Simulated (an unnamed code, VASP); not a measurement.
**One calculation of Tl, two programs**

File INCAR:

```
SYSTEM = Tl
PREC     = Accurate       ! precision mode
ENCUT    = 520            ! plane-wave cutoff, eV
EDIFF    = 1E-6           ! SCF threshold, eV
ISMEAR   = -1             ! smearing method
SIGMA    = 0.1            ! smearing width, eV
LREAL    = .False.        ! projectors in reciprocal space
LASPH    = .True.         ! aspherical terms in the spheres
NELM     = 100            ! most SCF steps
ALGO     = Normal         ! electronic algorithm
ISIF     = 2              ! what is computed and relaxed
LWAVE    = .False.        ! write WAVECAR
LCHARG   = .False.        ! write CHGCAR
NBANDS   = 34             ! bands
```

File KPOINTS:

```
Automatic mesh
0
Gamma
  12 12 4
  0 0 0
```

File POSCAR:

```
Tl
1.0
    3.3783014893      0.0000000000      0.0000000000
   -1.6891507447      2.9256949114      0.0000000000
    0.0000000000      0.0000000000     10.9773212698
Tl
4
Direct
    1.0000000000      1.0000000000      0.0000000000
    1.0000000000      1.0000000000      0.5000000000
    0.3333333333      0.6666666667      0.2500000000
    0.6666666667      0.3333333333      0.7500000000
```

Input for the unnamed code:

```yaml
crystal:
  lattice:
    - [3.3783014893, 0.0, 0.0]
    - [-1.6891507447, 2.9256949114, 0.0]
    - [0.0, 0.0, 10.9773212698]
  atoms:
    - { symbol: Tl, position: [1.0, 1.0, 0.0] }
    - { symbol: Tl, position: [1.0, 1.0, 0.5] }
    - { symbol: Tl, position: [0.3333333333, 0.6666666667, 0.25] }
    - { symbol: Tl, position: [0.6666666667, 0.3333333333, 0.75] }
hamiltonian:
  xc: lda
  pseudopotentials:
    kind: paw
    paw:
      Tl: "pseudopotentials/Tl.paw"
basis:
  ecutwfc: 420
  fft_grid_basis: typed
kpoints:
  mp_grid: { grid: [12, 12, 4], shift: [0, 0, 0] }
magnetization:
  spin_polarized: false
scf:
  occupations: { method: fermi_dirac, width: 0.1 }
  lower_state_search: "off"
output:
  stress: true
  write_density: true
  write_potential: true
  elf: true
  volumetric_format: npy
```

Alike in both runs: task single point; functional LDA; k mesh 12 × 12 × 4; occupations fermi-dirac, width 0.1 eV; no spin polarisation.

|  | VASP | unnamed code |
| --- | --- | --- |
| version | VASP 6.6.1 | unnamed code |
| potentials or method | VASP PAW LDA potentials, release 64 (Tl_d), cutoff 520 eV | plane waves (420 eV) with PAW, scalar-relativistic |
| valence electrons in the cell | 52 | 52 |

VASP gave:

| Quantity | Value |
| --- | --- |
| pressure (GPa) | 0.1 |

Q: What did the unnamed code give for the same quantities?

A: Pressure (GPa): 0.0.

LDA's correlation is that of Perdew and Zunger in VASP and of Perdew and Wang (1992) in the unnamed code.

Spin-orbit coupling is off throughout.
